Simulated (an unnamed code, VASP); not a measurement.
**Ca3H2Pt: VASP beside the unnamed code**

INCAR

```
PREC     = Accurate       # precision mode
ENCUT    = 570            # plane-wave cutoff, eV
EDIFF    = 1E-7           # SCF threshold, eV
ISMEAR   = 0              # smearing method
SIGMA    = 0.1            # smearing width, eV
LREAL    = F              # projectors in reciprocal space
LASPH    = T              # aspherical terms in the spheres
NELM     = 120            # most SCF steps
ALGO     = Normal         # electronic algorithm
ISIF     = 3              # what is computed and relaxed
LWAVE    = F              # write WAVECAR
LCHARG   = F              # write CHGCAR
GGA      = PE             # functional
IBRION   = 2              # ionic algorithm
NSW      = 90             # ionic steps
EDIFFG   = -0.04          # ionic threshold
GGA_COMPAT= F            
NELMIN   = 4
```

KPOINTS

```
regular mesh
0
Gamma
  6 6 2
```

File POSCAR:

```
Ca3H2Pt
1.0
    3.1957126300      0.0000000000      0.0000000000
    0.0000000000      3.1957126300      0.0000000000
    0.0000000000      0.0000000000      9.5542483700
Ca H Pt
3 2 1
Direct
    0.5000000000      0.5000000000      0.1837450000
    0.5000000000      0.5000000000      0.5000000000
    0.5000000000      0.5000000000      0.8162550000
    0.0000000000      0.0000000000      0.3342649900
    0.0000000000      0.0000000000      0.6657350100
    0.0000000000      0.0000000000      0.0000000000
```

Input for the unnamed code:

```yaml
crystal:
  lattice:
    - [3.19571263, 0.0, 0.0]
    - [0.0, 3.19571263, 0.0]
    - [0.0, 0.0, 9.55424837]
  atoms:
    - { symbol: Ca, position: [0.5, 0.5, 0.183745] }
    - { symbol: Ca, position: [0.5, 0.5, 0.5] }
    - { symbol: Ca, position: [0.5, 0.5, 0.816255] }
    - { symbol: H, position: [0.0, 0.0, 0.33426499] }
    - { symbol: H, position: [0.0, 0.0, 0.66573501] }
    - { symbol: Pt, position: [0.0, 0.0, 0.0] }
basis:
  ecutwfc: 420
kpoints:
  mp_grid: { grid: [6, 6, 2] }
hamiltonian:
  xc: pbe
scf:
  occupations: { method: gaussian, width: 0.1 }
  lower_state_search: "off"
output:
  forces: true
  stress: true
  eigenvalues: true
relax:
  adjacent_minimum: "off"
  f_tol: 0.04
  max_steps: 70
  cell: { stress_tol: 0.4 }
```

Change from the starting cell: species swapped into the Al3Ni2Pt type (P4/mmm, No. 123).

Alike in both runs: task relaxation of cell and atoms; functional PBE; k mesh 6 × 6 × 2; occupations gaussian, width 0.1 eV; no spin polarisation.

|  | VASP | unnamed code |
| --- | --- | --- |
| version | VASP 6.6.1 | unnamed code |
| potentials or method | VASP PAW PBE potentials, release 64 (Ca_sv, H, Pt_sv_GW) | scalar-relativistic, plane waves, PAW |
| plane-wave cutoff (eV) | 570 | 420 |
| valence electrons in the cell | 50 | 50 |

|  | VASP | unnamed code | unnamed code less VASP |
| --- | --- | --- | --- |
| gap on the k mesh at the Fermi level, each at its own relaxed structure (eV) | none | none | - |
| relaxed volume (Å³/atom) | 20.53 | 20.71 | +0.183 |
| relaxed length of the cell vector where the two differ most in proportion (Å) | 10.625 | 10.681 | +0.0562 |

A gap of «none» marks a metal or a gap that the smearing closes.

Neither program's run includes spin-orbit coupling. Noted on VASP's run: the volume moved by over 15 %.

Cost of the runs:

- unnamed code: 13 s of wall time on 1 thread of an Intel Xeon 6975P-C (Granite Rapids), started by `dft run input.yaml --threads 1 --pin off --max-ram 2560MiB --backend cpu --events-out ev --progress --plain --runs-dir out`.

Each time is that of a single run on a shared host, so it is rough. The unnamed code's time covers its whole relaxation, of 7 steps. The unnamed code was a development build.
